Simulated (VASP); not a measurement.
# Li3O2 (Pn-3m) in VASP: a series of runs

The runs below take Li3O2 through single point, with PBE.

Everything below comes from runs of VASP 6.6.1. Logs are shortened: lines on timing, memory, paths and dates and some standing lists are left out, and cuts for length are marked.

## 1. The cell of the first run

It takes space group Pn-3m (No. 224, cubic). Conventional cell: a = 4.906 Å, b = 4.906 Å, c = 4.906 Å, α = 90.00°, β = 90.00°, γ = 90.00°. Li (site symmetry -42m) has 4 O at 2.12 Å and 4 Li at 2.45 Å within 2.8 Å. O (site symmetry -3m) has 6 Li at 2.12 Å within 2.8 Å.

## 2. Single point, PBE

INCAR reads:

```
SYSTEM = Li3O2
  PREC = Accurate
  ENCUT = 750
  EDIFF = 1E-6
  ISMEAR = 0
  SIGMA = 0.1
  LREAL = .FALSE.
  LASPH = .TRUE.
  NELM = 120
  ALGO = Normal
  ISIF = 2
  LWAVE = .FALSE.
  LCHARG = .FALSE.
  GGA = PE
  NBANDS = 32
  GGA_COMPAT = .FALSE.
```

KPOINTS reads:

```
Automatic mesh
0
G
  4 4 4
  0 0 0
```

POSCAR reads:

```
Li3O2
1.0
    4.9055531423      0.0000000000      0.0000000000
    0.0000000000      4.9055531423      0.0000000000
    0.0000000000      0.0000000000      4.9055531423
Li O
6 4
Direct
    0.0000000000      0.5000000000      0.5000000000
    0.0000000000      0.5000000000      0.0000000000
    0.5000000000      0.0000000000      0.5000000000
    0.0000000000      0.0000000000      0.5000000000
    0.5000000000      0.0000000000      0.0000000000
    0.5000000000      0.5000000000      0.0000000000
    0.2500000000      0.2500000000      0.2500000000
    0.2500000000      0.7500000000      0.7500000000
    0.7500000000      0.7500000000      0.2500000000
    0.7500000000      0.2500000000      0.7500000000
```

Potentials or basis: VASP PAW PBE potentials, release 64 (Li_sv, O).

On the command line:

```sh
$ cat potpaw_PBE.64/Li_sv/POTCAR potpaw_PBE.64/O/POTCAR > POTCAR
$ mpirun -np 1 vasp_std > vasp.out
```

OUTCAR:

```text
SYSTEM = Li3O2
   PREC = Accurate
   ENCUT = 750
   EDIFF = 1E-6
   ISMEAR = 0
   LREAL = .FALSE.
   LASPH = .TRUE.
   NELM = 120
   ISIF = 2
   GGA = PE

 ion  position               nearest neighbor table
   1  0.000  0.500  0.500-   7 2.12   8 2.12   9 2.12  10 2.12   2 2.45   4 2.45   2 2.45   4 2.45

   2  0.000  0.500  0.000-   7 2.12   8 2.12   9 2.12  10 2.12   1 2.45   6 2.45   1 2.45   6 2.45

   3  0.500  0.000  0.500-   7 2.12   8 2.12   9 2.12  10 2.12   4 2.45   5 2.45   5 2.45   4 2.45

   4  0.000  0.000  0.500-   7 2.12   8 2.12   9 2.12  10 2.12   1 2.45   3 2.45   1 2.45   3 2.45

   5  0.500  0.000  0.000-   7 2.12   8 2.12   9 2.12  10 2.12   3 2.45   6 2.45   3 2.45   6 2.45

   6  0.500  0.500  0.000-   7 2.12   8 2.12   9 2.12  10 2.12   2 2.45   5 2.45   5 2.45   2 2.45

   7  0.250  0.250  0.250-   1 2.12   2 2.12   3 2.12   4 2.12   5 2.12   6 2.12
   8  0.250  0.750  0.750-   1 2.12   2 2.12   3 2.12   4 2.12   5 2.12   6 2.12
   9  0.750  0.750  0.250-   1 2.12   2 2.12   3 2.12   4 2.12   5 2.12   6 2.12
  10  0.750  0.250  0.750-   1 2.12   2 2.12   3 2.12   4 2.12   5 2.12   6 2.12

  LATTYP: Found a simple cubic cell.
 ALAT       =     4.9055531423

  Lattice vectors:

 A1 = (   4.9055531423,   0.0000000000,   0.0000000000)
 A2 = (   0.0000000000,   4.9055531423,   0.0000000000)
 A3 = (   0.0000000000,   0.0000000000,   4.9055531423)

Analysis of symmetry for initial positions (statically):
=====================================================================
 Subroutine PRICEL returns:
 Original cell was already a primitive cell.

 Routine SETGRP: Setting up the symmetry group for a
 simple cubic supercell.

 Subroutine GETGRP returns: Found 48 space group operations
 (whereof 24 operations were pure point group operations)
 out of a pool of 48 trial point group operations.

The static configuration has the point symmetry T_d .
 The point group associated with its full space group is O_h .

Analysis of symmetry for dynamics (positions and initial velocities):
=====================================================================
 Subroutine PRICEL returns:
 Original cell was already a primitive cell.

 Routine SETGRP: Setting up the symmetry group for a
 simple cubic supercell.

 Subroutine GETGRP returns: Found 48 space group operations
 (whereof 24 operations were pure point group operations)
 out of a pool of 48 trial point group operations.

The dynamic configuration has the point symmetry T_d .
 The point group associated with its full space group is O_h .

 Subroutine INISYM returns: Found 48 space group operations
 (whereof 24 operations are pure point group operations),
 and found     1 'primitive' translations

----------------------------------------------------------------------------------------

                                     Primitive cell

  volume of cell :     118.0494

  direct lattice vectors                    reciprocal lattice vectors
     4.905553142  0.000000000  0.000000000     0.203850610  0.000000000  0.000000000
     0.000000000  4.905553142  0.000000000     0.000000000  0.203850610  0.000000000
     0.000000000  0.000000000  4.905553142     0.000000000  0.000000000  0.203850610

  length of vectors
     4.905553142  4.905553142  4.905553142     0.203850610  0.203850610  0.203850610

  position of ions in fractional coordinates (direct lattice)
     0.000000000  0.500000000  0.500000000
     0.000000000  0.500000000  0.000000000
     0.500000000  0.000000000  0.500000000
     0.000000000  0.000000000  0.500000000
     0.500000000  0.000000000  0.000000000
     0.500000000  0.500000000  0.000000000
     0.250000000  0.250000000  0.250000000
     0.250000000  0.750000000  0.750000000
     0.750000000  0.750000000  0.250000000
     0.750000000  0.250000000  0.750000000

  ion indices of the primitive-cell ions
   primitive index   ion index
                 1           1
                 2           2
                 3           3
                 4           4
                 5           5
                 6           6
                 7           7
                 8           8
                 9           9
                10          10

----------------------------------------------------------------------------------------

 KPOINTS: Automatic mesh

Automatic generation of k-mesh.
 Grid dimensions read from file:
 generate k-points for:    4    4    4

 Generating k-lattice:

  Cartesian coordinates                     Fractional coordinates (reciprocal lattice)
     0.050962652  0.000000000  0.000000000     0.250000000  0.000000000  0.000000000
     0.000000000  0.050962652  0.000000000     0.000000000  0.250000000  0.000000000
     0.000000000  0.000000000  0.050962652     0.000000000  0.000000000  0.250000000

  Length of vectors
     0.050962652  0.050962652  0.050962652

  Shift w.r.t. Gamma in fractional coordinates (k-lattice)
     0.000000000  0.000000000  0.000000000

 Subroutine IBZKPT returns following result:
 ===========================================

 Found     10 irreducible k-points:

 Following reciprocal coordinates:
            Coordinates               Weight
  0.000000  0.000000  0.000000      1.000000
  0.250000  0.000000  0.000000      6.000000
  0.500000  0.000000  0.000000      3.000000
  0.250000  0.250000  0.000000     12.000000
  0.500000  0.250000  0.000000     12.000000
  0.500000  0.500000  0.000000      3.000000
  0.250000  0.250000  0.250000      8.000000
  0.500000  0.250000  0.250000     12.000000
  0.500000  0.500000  0.250000      6.000000
  0.500000  0.500000  0.500000      1.000000
   k-points           NKPTS =     10   k-points in BZ     NKDIM =     10   number of bands    NBANDS=     32
   number of dos      NEDOS =    301   number of ions     NIONS =     10
   total plane-waves  NPLWV = 110592
   dimension x,y,z NGX =    48 NGY =   48 NGZ =   48
   dimension x,y,z NGXF=    96 NGYF=   96 NGZF=   96
   ions per type =               6   4
   NGX,Y,Z   is equivalent  to a cutoff of  16.27, 16.27, 16.27 a.u.
   NGXF,Y,Z  is equivalent  to a cutoff of  32.53, 32.53, 32.53 a.u.
 SYSTEM =  Li3O2
   PREC   = accura    normal or accurate (medium, high low for compatibility)
   ISTART =      0    job   : 0-new  1-cont  2-samecut
   ICHARG =      2    charge: 1-file 2-atom 10-const
   ISPIN  =      1    spin polarized calculation?
   LNONCOLLINEAR =      F non collinear calculations
   LSORBIT =      F    spin-orbit coupling
   LASPH  =      T    aspherical Exc in radial PAW
   ENCUT  =  750.0 eV  55.12 Ry    7.42 a.u.  10.95 10.95 10.95*2*pi/ulx,y,z
   NELM   =    120;   NELMIN=  2; NELMDL= -5     # of ELM steps
   EDIFF  = 0.1E-05   stopping-criterion for ELM
   LREAL  =      F    real-space projection
   EDIFFG = 0.1E-04   stopping-criterion for IOM
   NSW    =      0    number of steps for IOM
   IBRION =     -1    ionic relax: 0-MD 1-quasi-New 2-CG
   NFREE  =      0    steps in history (QN), initial steepest desc. (CG)
   ISIF   =      2    stress and relaxation
   ISYM   =      2    0-nonsym 1-usesym 2-fastsym
   POTIM  = 0.5000    time-step for ionic-motion
   TEBEG  =    0.0;   TEEND  =   0.0 temperature during run
   PSTRESS=    0.0 pullay stress
   NELECT =      42.0000    total number of electrons
   NUPDOWN=      -1.0000    fix difference up-down
   EMIN   =  10.00;   EMAX   =-10.00  energy-range for DOS
   EFERMI =   0.00;   METHOD = LEGACY
   ISMEAR =     0;   SIGMA  =   0.10  broadening in eV -4-tet -1-fermi 0-gaus
   EFERMI_NEDOS =   21; number of points for ismear=-14 and -15
   IALGO  =     38    algorithm
   IMIX   =      4    mixing-type and parameters
     AMIX     =   0.40;   BMIX     =  1.00
     AMIX_MAG =   1.60;   BMIX_MAG =  1.00
  volume/ion in A,a.u.               =      11.80        79.66
  Fermi-wavevector in a.u.,A,eV,Ry     =   1.160032  2.192142 18.309007  1.345674
  Thomas-Fermi vector in A             =   2.296619
   LORBIT       =      0    0 simple, 1 ext, 2 COOP (PROOUT), +10 PAW based schemes
   GGA     = PE    functional components
   LHFCALC =     F    Hartree Fock is set to
   AEXX    =    0.0000 exact exchange contribution
   IVDW    =     0    specifies the selected vdW correction
   LEPSILON=     F    determine dielectric tensor
   LRPA    =     F    only Hartree local field effects (RPA)
 non-spin polarized calculation
 Gauss-broadening in eV      SIGMA  =   0.10
  energy-cutoff  :      750.00
  volume of cell :      118.05
 maximum number of plane-waves:      5528
 NGX is ok and might be reduce to    48
   NGX = 21   NGY = 21   NGZ = 21

 number of electron      41.9999977 magnetization

 Free energy of the ion-electron system (eV)
  ---------------------------------------------------
  ext. energy  EPLUGINS =         0.00000000
  ---------------------------------------------------
  free energy    TOTEN  =       -44.95903996 eV

  energy without entropy =      -44.87052637  energy(sigma->0) =      -44.91478317

 E-fermi :  -0.9606     XC(G=0):  -8.3243

 val. band max:       -0.9636569944   @ k =   0.2500   0.0000   0.0000
 cond. band min:      -0.9475211775   @ k =   0.5000   0.2500   0.2500
 fundamental gap:      0.0161358169
 Fermi energy:        -0.9606087025

 k-point     1 :       0.0000    0.0000    0.0000
  band No.  band energies     occupation
      1     -44.1236      2.00000
      2     -44.0871      2.00000
      3     -44.0871      2.00000
      4     -44.0276      2.00000
      5     -44.0276      2.00000
      6     -44.0025      2.00000
[... 24 lines left out ...]
     31      11.8120      0.00000
     32      11.8831      0.00000

 k-point     2 :       0.2500    0.0000    0.0000
  band No.  band energies     occupation
      1     -44.1171      2.00000
      2     -44.0911      2.00000
      3     -44.0784      2.00000
      4     -44.0363      2.00000
      5     -44.0251      2.00000
      6     -44.0075      2.00000
[... 272 lines left out ...]
 k-point    10 :       0.5000    0.5000    0.5000
  band No.  band energies     occupation
      1     -44.0596      2.00000
      2     -44.0596      2.00000
      3     -44.0596      2.00000
      4     -44.0591      2.00000
      5     -44.0591      2.00000
      6     -44.0591      2.00000
[... 24 lines left out ...]
     31      10.6067      0.00000
     32      10.6067      0.00000

------------------------ aborting loop because EDIFF is reached ----------------------------------------

  FORCE on cell =-STRESS in cart. coord.  units (eV):
  Direction    XX          YY          ZZ          XY          YZ          ZX
  --------------------------------------------------------------------------------------
  -------------------------------------------------------------------------------------
  Total       -7.1184514     -7.1184514     -7.1184514      0.0000000     -0.0000000      0.0000000
  in kB      -96.6122397    -96.6122397    -96.6122397      0.0000000     -0.0000000      0.0000000
  external PRESSURE =     -96.6122397 kB  Pullay stress =       0.0000000 kB

 VOLUME and BASIS-vectors are now :
 -----------------------------------------------------------------------------
  energy-cutoff  :      750.00
  volume of cell :      118.05
      direct lattice vectors                 reciprocal lattice vectors
     4.905553142  0.000000000  0.000000000     0.203850610  0.000000000  0.000000000
     0.000000000  4.905553142  0.000000000     0.000000000  0.203850610  0.000000000
     0.000000000  0.000000000  4.905553142     0.000000000  0.000000000  0.203850610

 POSITION                                       TOTAL-FORCE (eV/Angst)
 -----------------------------------------------------------------------------------
      0.00000      2.45278      2.45278         0.000000     -0.000000      0.000000
      0.00000      2.45278      0.00000         0.000000     -0.000000      0.000000
      2.45278      0.00000      2.45278         0.000000      0.000000     -0.000000
      0.00000      0.00000      2.45278         0.000000     -0.000000      0.000000
      2.45278      0.00000      0.00000         0.000000      0.000000      0.000000
      2.45278      2.45278      0.00000         0.000000      0.000000      0.000000
      1.22639      1.22639      1.22639        -0.000000     -0.000000      0.000000
      1.22639      3.67916      3.67916        -0.000000     -0.000000     -0.000000
      3.67916      3.67916      1.22639        -0.000000      0.000000     -0.000000
      3.67916      1.22639      3.67916         0.000000      0.000000      0.000000
 -----------------------------------------------------------------------------------
    total drift:                                0.000000      0.000000      0.000000

  FREE ENERGIE OF THE ION-ELECTRON SYSTEM (eV)
  ---------------------------------------------------
  free  energy   TOTEN  =       -44.9590399612 eV

  energy  without entropy=      -44.8705263697  energy(sigma->0) =      -44.91478317
```

It took 78 s on 1 thread of Oxide Virtual Turin-like, shared host; peak memory 0.3 GiB.

What came out:

* Free energy: -44.9590 eV
* Pressure: -9.7 GPa
* Band gap on the k mesh: zero (bands 21 and 22 overlap by 0.26 eV)

Levels at points of the mesh, in eV from the Fermi level:
```
           k point  band 16  band 17  band 18  band 19  band 20  band 21  band 22  band 23  band 24  band 25
(0.00, 0.00, 0.00)    -1.11    -0.60    -0.60    -0.60     0.11     0.11     0.11     4.80     6.06     6.06
(0.50, 0.00, 0.00)    -1.00    -0.75    -0.75    -0.54    -0.54    -0.15    -0.15     6.14     6.14     7.67
(0.50, 0.50, 0.00)    -0.80    -0.80    -0.80    -0.40    -0.40     0.03     0.03     7.46     7.46     7.90
(0.50, 0.50, 0.50)    -0.42    -0.42    -0.35    -0.35     0.07     0.07     0.07     8.43     8.67     8.94
```

Caveat: the cell stands under tension.

## 3. Single point, PBE, collinear spin, ferromagnetic start

This run uses another cell than the first one, of 9.48 Å³/atom.

INCAR reads:

```
ALGO = Normal
EDIFF = 1E-6
ENCUT = 750
GGA = PE
GGA_COMPAT = F
ISIF = 2
ISMEAR = 0
ISPIN = 2
LASPH = T
LCHARG = F
LORBIT = 11
LREAL = F
LWAVE = F
MAGMOM = 0 0 0 0 0 0 0.5 0.5 0.5 0.5
NBANDS = 36
NELM = 200
PREC = Accurate
SIGMA = 0.1
```

KPOINTS reads:

```
k-points
0
Gamma
  4 4 4
```

Changes to POSCAR since step 2:

```diff
@@ -2,5 +2,5 @@
 1.0
-    4.9055531423      0.0000000000      0.0000000000
-    0.0000000000      4.9055531423      0.0000000000
-    0.0000000000      0.0000000000      4.9055531423
+    4.5592240529      0.0000000000      0.0000000000
+    0.0000000000      4.5592240529      0.0000000000
+    0.0000000000      0.0000000000      4.5592240529
 Li O
```

Potentials or basis: VASP PAW PBE potentials, release 64 (Li_sv, O).

On the command line:

```sh
$ cat potpaw_PBE.64/Li_sv/POTCAR potpaw_PBE.64/O/POTCAR > POTCAR
$ mpirun -np 1 vasp_std > vasp.out
```

Wall time 2.1 min (1 thread of Oxide Virtual Turin-like, shared host); peak memory 0.3 GiB.

The run converged. Its results:

* Free energy: -46.3142 eV
* Pressure: -0.3 GPa
* Band gap on the k mesh: zero (filled and empty bands overlap)
* Net moment: 2.00 μB per cell
* Site moments: Li -0.00; O +0.41 μB
* Valence electrons inside the program's atomic spheres: Li 2.11; O 4.94

Levels at points of the mesh, in eV from the Fermi level:
Spin up:
| k point | band 19 | band 20 | band 21 | band 22 | band 23 | band 24 | band 25 | band 26 |
| --- | --- | --- | --- | --- | --- | --- | --- | --- |
| (0.00, 0.00, 0.00) | -1.72 | -0.76 | -0.76 | -0.76 | 5.56 | 6.12 | 6.12 | 6.12 |
| (0.50, 0.00, 0.00) | -1.35 | -1.35 | -1.31 | -1.31 | 6.74 | 6.74 | 7.99 | 7.99 |
| (0.50, 0.50, 0.00) | -1.14 | -1.14 | -1.13 | -1.13 | 8.06 | 8.06 | 8.73 | 8.73 |
| (0.50, 0.50, 0.50) | -1.12 | -1.12 | -1.07 | -1.07 | 8.94 | 9.17 | 9.90 | 9.90 |
Spin down:
```tsv
k point	band 17	band 18	band 19	band 20	band 21	band 22	band 23	band 24
(0.00, 0.00, 0.00)	-0.92	-0.92	-0.92	0.31	0.31	0.31	5.67	6.12
(0.50, 0.00, 0.00)	-0.97	-0.97	-0.83	-0.83	0.02	0.02	6.93	6.93
(0.50, 0.50, 0.00)	-1.06	-1.06	-0.77	-0.77	0.34	0.34	8.45	8.45
(0.50, 0.50, 0.50)	-0.79	-0.70	-0.70	0.39	0.39	0.39	9.10	9.89
```

The gap in the log of VASP goes by the Fermi energy; the results here count the filled bands.